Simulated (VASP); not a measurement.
Al (a cell with a defect), 31 atoms in the cell. The cell holds a defect, 31 atoms: a = 8.100 Å, b = 8.100 Å, c = 8.100 Å, α = 90.00°, β = 90.00°, γ = 90.00°. 

* Program: VASP 6.6.1
* Task: single point
* Functional: PBE
* Potentials or basis: VASP PAW PBE potentials, release 64 (Al)
* Cutoff: 520 eV
* k mesh: 2 × 2 × 2
* Occupations: gaussian, width 0.15 eV
* Spin: no spin polarisation
* Dipole correction: no
* Further INCAR settings: LREAL = Auto; ALGO = Normal; EDIFF = 1e-06; NBANDS = 68

Potentials or basis: VASP PAW PBE potentials, release 64 (Al).

Run with:

```console
$ cat potpaw_PBE.64/Al/POTCAR > POTCAR
$ mpirun -np 1 vasp_std > vasp.out
```

Hardware: 1 thread of Oxide Virtual Turin-like Processor, on a shared host.

Problem. How long does it take, and how much memory?

Solution. It took 7.5 min on 1 thread of Oxide Virtual Turin-like Processor, on a shared host, peak memory 0.51 GiB. Counts: scf iterations 13, k points 8.
